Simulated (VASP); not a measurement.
# Hf8Si8O33 (a cell with a defect) in VASP: single point with PBE

Aim: the single point of Hf8Si8O33 (a cell with a defect) with PBE.

Program: VASP 6.6.1. These are calculated values, not measurements. Logs are shortened: lines on timing, memory, paths and dates and some standing lists are left out, and cuts for length are marked.

**1. The cell of the first run**

The cell holds a defect, 49 atoms: a = 6.572 Å, b = 6.572 Å, c = 11.926 Å, α = 90.00°, β = 90.00°, γ = 90.00°.

**2. Single point, PBE, collinear spin, zero start**

INCAR

```
SYSTEM = Hf8Si8O33
PREC     = Accurate       ! precision mode
ENCUT    = 520            ! plane-wave cutoff, eV
EDIFF    = 1E-6           ! SCF threshold, eV
ISMEAR   = 0              ! smearing method
SIGMA    = 0.05           ! smearing width, eV
LREAL    = Auto         
LASPH    = .TRUE.         ! aspherical terms in the spheres
NELM     = 150            ! most SCF steps
ALGO     = Normal         ! electronic algorithm
ISIF     = 2              ! what is computed and relaxed
LWAVE    = .FALSE.        ! write WAVECAR
LCHARG   = .TRUE.         ! write CHGCAR
ISPIN    = 2              ! spin polarisation
MAGMOM   = 0 0 0 0 0 0 0 0 0 0 0 0 0 0 0 0 0 0 0 0 0 0 0 0 0 0 0 0 0 0 0 0 0 0 0 0 0 0 0 0 0 0 0 0 0 0 0 0 0 ! initial moments
LORBIT   = 11             ! projections on sites
LMAXMIX  = 4              ! l up to which the mixer works
GGA      = PE             ! functional
LELF     = .TRUE.         ! ELF
LVHAR    = .TRUE.       
NBANDS   = 189            ! bands
NCORE    = 4
```

KPOINTS

```
regular mesh
0
G
  2 2 1
  0 0 0
```

POSCAR

```
Hf8Si8O33
1.0
    6.5725000000      0.0000000000      0.0000000000
    0.0000000000      6.5725000000      0.0000000000
    0.0000000000      0.0000000000     11.9264000000
Hf Si O
8 8 33
Direct
   -0.0042859698      0.5038803023      0.1256216798
    0.4977873409      0.0038698149      0.3743586804
    0.0049741545      0.5038743007      0.6244345894
    0.4980477053      0.0121318967      0.8760645174
   -0.0025459057      0.0039254737      0.0003134381
    0.0029318758      0.0017244571      0.5003716282
    0.4952630226      0.5036028573      0.2493692767
    0.4926197354      0.5157633131      0.7559337814
    0.4989945442      0.0037718073      0.1247850447
    0.0013430750      0.4996017224      0.3744961934
    0.4981566411      0.0140582964      0.6265635987
   -0.0069896483      0.5021614309      0.8755627426
   -0.0028503851      0.0014679612      0.2503498104
    0.4969635621      0.5083820479      0.0018304456
    0.0027337504      0.0057070380      0.7504319050
    0.4923953525      0.4997878186      0.4962344156
   -0.0114610835      0.8187209762      0.1585852695
    0.4679921332      0.3182172349      0.4032754643
    0.0127794457      0.8196555932      0.6609951655
    0.4954305550      0.3238418638      0.9117436482
    0.6828787114      0.0089076019      0.0335937343
    0.1799994404      0.5167505692      0.2808246607
    0.6861188408      0.0125009674      0.5368360595
    0.1803557723      0.5061028400      0.7863986356
    0.0013126704      0.1889954072      0.1614150080
    0.0089179640      0.1892954601      0.6592007257
    0.5000229762      0.6866223046      0.4078583919
    0.4994769433      0.6940021717      0.9114942525
    0.3117835567      0.0019165669      0.0360744968
    0.3174360619      0.0020667047      0.5335808306
    0.8104186692      0.4945169713      0.2877634093
    0.8107276584      0.4940159552      0.7837611255
    0.4975691145      0.1891331327      0.2142706507
   -0.0035612887      0.6828626312      0.4670618378
    0.4960957382      0.2000743268      0.7168161418
   -0.0081387423      0.6895043677      0.9643422068
    0.1843211803     -0.0113662663      0.3389657974
    0.6819313921      0.5045253731      0.0916446390
    0.1828033953      0.0096051184      0.8438619498
    0.7078893044      0.4057051121      0.5571539378
    0.0300023027      0.3107803473      0.4604597127
    0.5041854733      0.8187758696      0.2149019105
   -0.0039110675      0.3189400520      0.9670162071
    0.4856130757      0.8332689345      0.7205557447
    0.3100404284      0.5085023917      0.0900156752
    0.8135872228      0.0060937175      0.3420858219
    0.3180449677      0.5008583859      0.5931906954
    0.8128153922      0.0052664178      0.8381244089
    0.6701795931      0.6160612721      0.6072589775
```

Potentials or basis: VASP PAW PBE potentials, release 64 (Hf_pv, Si, O).

Started as:

```
cat potpaw_PBE.64/Hf_pv/POTCAR potpaw_PBE.64/Si/POTCAR potpaw_PBE.64/O/POTCAR > POTCAR
mpirun -np 4 vasp_std > vasp.out
```

OUTCAR:

```text
SYSTEM = Hf8Si8O33
   PREC = Accurate
   ENCUT = 520
   EDIFF = 1E-6
   ISMEAR = 0
   LREAL = Auto
   LASPH = .TRUE.
   NELM = 150
   ISIF = 2
   ISPIN = 2
   LORBIT = 11
   GGA = PE

 ion  position               nearest neighbor table
   1  0.996  0.504  0.126-  38 2.10  17 2.11  45 2.11  25 2.11  22 2.21  43 2.25  36 2.28  31 2.29
                            10 2.97  12 2.98   7 3.60   7 3.61   5 3.61   5 3.61
   2  0.498  0.004  0.374-  18 2.10  37 2.11  46 2.11  27 2.12  30 2.24  42 2.26  33 2.26  23 2.30
                             9 2.98  11 3.01   6 3.58   7 3.61   7 3.61   6 3.64
   3  0.005  0.504  0.624-  47 2.09  26 2.11  19 2.12  40 2.21  34 2.22  24 2.25  32 2.29  49 2.33
                            41 2.34  10 2.98  12 3.00   8 3.57   6 3.59   6 3.62   8 3.72
   4  0.498  0.012  0.876-  20 2.09  39 2.11  48 2.12  28 2.13  44 2.20  21 2.24  35 2.27  29 2.27
                             9 2.97  11 2.98   8 3.56   5 3.60   8 3.61   5 3.61
   5  0.997  0.004  0.000-  21 2.11  43 2.11  29 2.11  36 2.11  39 2.23  17 2.25  25 2.27  48 2.28
                            15 2.98  13 2.98   4 3.60   4 3.61   1 3.61   1 3.61
   6  0.003  0.002  0.500-  41 2.09  30 2.10  23 2.13  34 2.13  19 2.26  26 2.26  46 2.26  37 2.27
                            13 2.98  15 2.98   2 3.58   3 3.59   3 3.62   2 3.64
   7  0.495  0.504  0.249-  22 2.11  33 2.11  42 2.11  31 2.12  18 2.21  27 2.24  38 2.25  45 2.26
                            16 2.94  14 2.95   1 3.60   1 3.61   2 3.61   2 3.61
   8  0.493  0.516  0.756-  24 2.09  32 2.12  35 2.13  44 2.13  28 2.19  49 2.22  20 2.25  47 2.26
                            40 2.85  14 2.93  16 3.10   4 3.56   3 3.57   4 3.61   3 3.72
   9  0.499  0.004  0.125-  33 1.62  29 1.62  42 1.62  21 1.63   4 2.97   2 2.98
  10  0.001  0.500  0.374-  41 1.62  22 1.62  31 1.63  34 1.63   1 2.97   3 2.98
  11  0.498  0.014  0.627-  30 1.63  35 1.63  23 1.63  44 1.64   4 2.98   2 3.01
  12  0.993  0.502  0.876-  32 1.62  36 1.62  43 1.62  24 1.63   1 2.98   3 3.00
  13  0.997  0.001  0.250-  37 1.62  17 1.63  25 1.63  46 1.63   5 2.98   6 2.98
  14  0.497  0.508  0.002-  45 1.62  20 1.62  38 1.62  28 1.63   8 2.93   7 2.95
  15  0.003  0.006  0.750-  19 1.62  26 1.63  39 1.63  48 1.63   5 2.98   6 2.98
  16  0.492  0.500  0.496-  27 1.62  47 1.63  18 1.64  40 1.71  49 1.92   7 2.94   8 3.10
  17  0.989  0.819  0.159-  13 1.63   1 2.11   5 2.25
  18  0.468  0.318  0.403-  16 1.64   2 2.10   7 2.21
  19  0.013  0.820  0.661-  15 1.62   3 2.12   6 2.26
  20  0.495  0.324  0.912-  14 1.62   4 2.09   8 2.25
  21  0.683  0.009  0.034-   9 1.63   5 2.11   4 2.24
  22  0.180  0.517  0.281-  10 1.62   7 2.11   1 2.21
[... 15 lines left out ...]
  38  0.682  0.505  0.092-  14 1.62   1 2.10   7 2.25
  39  0.183  0.010  0.844-  15 1.63   4 2.11   5 2.23
  40  0.708  0.406  0.557-  49 1.53  16 1.71   3 2.21   8 2.85
  41  0.030  0.311  0.460-  10 1.62   6 2.09   3 2.34
  42  0.504  0.819  0.215-   9 1.62   7 2.11   2 2.26
  43  0.996  0.319  0.967-  12 1.62   5 2.11   1 2.25
  44  0.486  0.833  0.721-  11 1.64   8 2.13   4 2.20
  45  0.310  0.509  0.090-  14 1.62   1 2.11   7 2.26
  46  0.814  0.006  0.342-  13 1.63   2 2.11   6 2.26
  47  0.318  0.501  0.593-  16 1.63   3 2.09   8 2.26
  48  0.813  0.005  0.838-  15 1.63   4 2.12   5 2.28
  49  0.670  0.616  0.607-  40 1.53  16 1.92   8 2.22   3 2.33

  LATTYP: Found a simple tetragonal cell.
 ALAT       =     6.5725000000
 C/A-ratio  =     1.8145910993

  Lattice vectors:

 A1 = (   6.5725000000,   0.0000000000,   0.0000000000)
 A2 = (   0.0000000000,   6.5725000000,   0.0000000000)
 A3 = (   0.0000000000,   0.0000000000,  11.9264000000)

Analysis of symmetry for initial positions (statically):
=====================================================================
 Subroutine PRICEL returns:
 Original cell was already a primitive cell.

 Routine SETGRP: Setting up the symmetry group for a
 simple tetragonal supercell.

 Subroutine GETGRP returns: Found  1 space group operations
 (whereof  1 operations were pure point group operations)
 out of a pool of 16 trial point group operations.

The static configuration has the point symmetry C_1 .

Analysis of symmetry for dynamics (positions and initial velocities):
=====================================================================
 Subroutine PRICEL returns:
 Original cell was already a primitive cell.

 Routine SETGRP: Setting up the symmetry group for a
 simple tetragonal supercell.

 Subroutine GETGRP returns: Found  1 space group operations
 (whereof  1 operations were pure point group operations)
 out of a pool of 16 trial point group operations.

The dynamic configuration has the point symmetry C_1 .

Analysis of structural, dynamic, and magnetic symmetry:
[... 194 lines left out ...]
   PSTRESS=    0.0 pullay stress
   NELECT =     310.0000    total number of electrons
   NUPDOWN=      -1.0000    fix difference up-down
   EMIN   =  10.00;   EMAX   =-10.00  energy-range for DOS
   EFERMI =   0.00;   METHOD = LEGACY
   ISMEAR =     0;   SIGMA  =   0.05  broadening in eV -4-tet -1-fermi 0-gaus
   EFERMI_NEDOS =   21; number of points for ismear=-14 and -15
   IALGO  =     38    algorithm
   IMIX   =      4    mixing-type and parameters
     AMIX     =   0.40;   BMIX     =  1.00
     AMIX_MAG =   1.60;   BMIX_MAG =  1.00
  volume/ion in A,a.u.               =      10.51        70.95
  Fermi-wavevector in a.u.,A,eV,Ry     =   1.382097  2.611785 25.989744  1.910192
  Thomas-Fermi vector in A             =   2.506820
   LORBIT       =     11    0 simple, 1 ext, 2 COOP (PROOUT), +10 PAW based schemes
   GGA     = PE    functional components
   LHFCALC =     F    Hartree Fock is set to
   AEXX    =    0.0000 exact exchange contribution
   IVDW    =     0    specifies the selected vdW correction
   LEPSILON=     F    determine dielectric tensor
   LRPA    =     F    only Hartree local field effects (RPA)
 spin polarized calculation
 Gauss-broadening in eV      SIGMA  =   0.05
  energy-cutoff  :      520.00
  volume of cell :      515.19
 maximum number of plane-waves:     13852
 NGX is ok and might be reduce to    50
   NGX = 25   NGY = 25   NGZ = 45

 number of electron     310.0000003 magnetization      -0.0000000

 number of electron     310.0000003 magnetization       0.0000000

 Free energy of the ion-electron system (eV)
  ---------------------------------------------------
  ext. energy  EPLUGINS =         0.00000000
  ---------------------------------------------------
  free energy    TOTEN  =      -436.60955073 eV

  energy without entropy =     -436.60955073  energy(sigma->0) =     -436.60955073

 E-fermi :   3.8582     XC(G=0): -11.1943

 val. band max:        3.5458378467   @ k =   0.5000   0.5000   0.0000
 cond. band min:       7.2968683624   @ k =   0.0000   0.5000   0.0000
 fundamental gap:      3.7510305157
 Fermi energy:         3.8581932028

 spin component 1

 k-point     1 :       0.0000    0.0000    0.0000
  band No.  band energies     occupation
      1     -26.1307      1.00000
      2     -25.9917      1.00000
      3     -25.9662      1.00000
      4     -25.8914      1.00000
      5     -25.8607      1.00000
      6     -25.8497      1.00000
[... 669 lines left out ...]
    166       9.8888      0.00000
    167       9.9782      0.00000
 Fermi energy:         3.8581932028

 spin component 2

 k-point     1 :       0.0000    0.0000    0.0000
  band No.  band energies     occupation
      1     -26.1307      1.00000
      2     -25.9917      1.00000
      3     -25.9662      1.00000
      4     -25.8914      1.00000
      5     -25.8607      1.00000
      6     -25.8497      1.00000
[... 669 lines left out ...]
    166       9.8888      0.00000
    167       9.9782      0.00000
 [bands above 167 left out]

------------------------ aborting loop because EDIFF is reached ----------------------------------------

  FORCE on cell =-STRESS in cart. coord.  units (eV):
  Direction    XX          YY          ZZ          XY          YZ          ZX
  --------------------------------------------------------------------------------------
  -------------------------------------------------------------------------------------
  Total       21.4093796     19.6330345     26.3777917     -1.0942037      2.4729194     -0.3856721
  in kB       66.5800480     61.0558739     82.0310851     -3.4028139      7.6904186     -1.1993840
  external PRESSURE =      69.8890023 kB  Pullay stress =       0.0000000 kB

 VOLUME and BASIS-vectors are now :
 -----------------------------------------------------------------------------
  energy-cutoff  :      520.00
  volume of cell :      515.19
      direct lattice vectors                 reciprocal lattice vectors
     6.572500000  0.000000000  0.000000000     0.152149106  0.000000000  0.000000000
     0.000000000  6.572500000  0.000000000     0.000000000  0.152149106  0.000000000
     0.000000000  0.000000000 11.926400000     0.000000000  0.000000000  0.083847599

 POSITION                                       TOTAL-FORCE (eV/Angst)
 -----------------------------------------------------------------------------------
      6.54433      3.31175      1.49821         0.012362      0.002426      0.022910
      3.27171      0.02543      4.46475        -0.026118      0.000885     -0.018849
      0.03269      3.31171      7.44726        -0.010060     -0.004457     -0.037919
      3.27342      0.07974     10.44830        -0.003019     -0.006092      0.008311
      6.55577      0.02580      0.00374         0.011710     -0.004181      0.020318
      0.01927      0.01133      5.96763         0.009485      0.028319     -0.028583
[... 41 lines left out ...]
      5.34223      0.03461      9.99581        -0.136554      0.002182      0.128658
      4.40476      4.04906      7.24241         0.011945      0.165121      0.194936
 -----------------------------------------------------------------------------------
    total drift:                               -0.007150      0.000315      0.016992

  FREE ENERGIE OF THE ION-ELECTRON SYSTEM (eV)
  ---------------------------------------------------
  free  energy   TOTEN  =      -436.6095507340 eV

  energy  without entropy=     -436.6095507340  energy(sigma->0) =     -436.60955073

 total charge

# of ion       s       p       d       tot
------------------------------------------
    1        0.292   6.605   1.383   8.280
    2        0.290   6.595   1.372   8.257
    3        0.281   6.574   1.379   8.235
    4        0.293   6.610   1.391   8.294
    5        0.291   6.603   1.380   8.274
    6        0.289   6.593   1.371   8.252
[... 41 lines left out ...]
   48        1.556   3.616   0.000   5.172
   49        1.611   3.368   0.000   4.979
--------------------------------------------------
tot         59.142 180.066  11.076 250.284

 magnetization (x)

# of ion       s       p       d       tot
------------------------------------------
    1        0.000   0.000   0.000   0.000
    2        0.000   0.000   0.000   0.000
    3        0.000   0.000   0.000   0.000
    4        0.000   0.000   0.000   0.000
    5        0.000   0.000   0.000   0.000
    6        0.000   0.000   0.000   0.000
[... 41 lines left out ...]
   48       -0.000  -0.000   0.000  -0.000
   49        0.000  -0.000   0.000  -0.000
--------------------------------------------------
tot         -0.000  -0.000   0.000  -0.000
```

Run time: 5.7 min. Hardware: 4 MPI ranks of Oxide Virtual Turin-like, shared host; peak memory 0.33 GiB.

What came out:

```yaml
Free_energy: -436.6096 eV
Pressure: 7.0 GPa
Largest_force: 0.256 eV/Å
Band_gap_on_the_k_mesh: 3.75 eV
Net_moment: 0.00 μB per cell
Valence_electrons_inside_the_program's_atomic_spheres: Hf 8.28, 8.26, 8.23, 8.29, 8.27, 8.25, 8.30, 8.31; Si 1.70, 1.69, 1.68, 1.64 (each value once); O 5.18, 5.19, 5.16, 5.17, 5.03, 4.98 (each value once)
```

Forces on the atoms (eV/Å):
```
Hf   0.012  0.002  0.023
Hf  -0.026  0.001 -0.019
Hf  -0.010 -0.004 -0.038
Hf  -0.003 -0.006  0.008
Hf   0.012 -0.004  0.020
Hf   0.009  0.028 -0.029
Hf  -0.007 -0.008  0.028
Hf  -0.015  0.014  0.001
Si  -0.003 -0.004  0.019
Si   0.002 -0.007 -0.003
Si   0.005 -0.013 -0.034
Si   0.009  0.003  0.015
Si  -0.001  0.004  0.007
Si  -0.001  0.001  0.022
Si  -0.005  0.006 -0.003
Si   0.009 -0.024 -0.028
O    0.003 -0.134 -0.148
O    0.014 -0.129 -0.147
O   -0.003 -0.134 -0.129
O    0.001 -0.133 -0.157
O    0.133 -0.002 -0.156
O    0.127 -0.009 -0.149
O    0.132 -0.009 -0.120
O    0.142  0.006 -0.148
O   -0.005  0.138 -0.143
O   -0.004  0.131 -0.136
O   -0.001  0.138 -0.133
O   -0.001  0.120 -0.166
O   -0.136  0.001 -0.152
O   -0.135  0.001 -0.129
O   -0.137  0.007 -0.134
O   -0.139  0.016 -0.127
O    0.003  0.140  0.133
O    0.009  0.126  0.156
O   -0.002  0.131  0.145
O    0.003  0.140  0.128
O    0.141  0.004  0.144
O    0.135  0.001  0.131
O    0.131 -0.001  0.140
O    0.157 -0.178 -0.022
O   -0.009 -0.158  0.141
O   -0.001 -0.135  0.133
O    0.000 -0.136  0.130
O   -0.011 -0.107  0.174
O   -0.139 -0.002  0.129
O   -0.133 -0.003  0.145
O   -0.140  0.010  0.155
O   -0.137  0.002  0.129
O    0.012  0.165  0.195
```

Stress tensor (GPa, compression positive):
```
 6.66 -0.34 -0.12
-0.34  6.11  0.77
-0.12  0.77  8.20
```

Caveat: the k points lie up to 0.53 Å⁻¹ apart; spin-orbit coupling is left out, which moves the levels of the heavy elements.
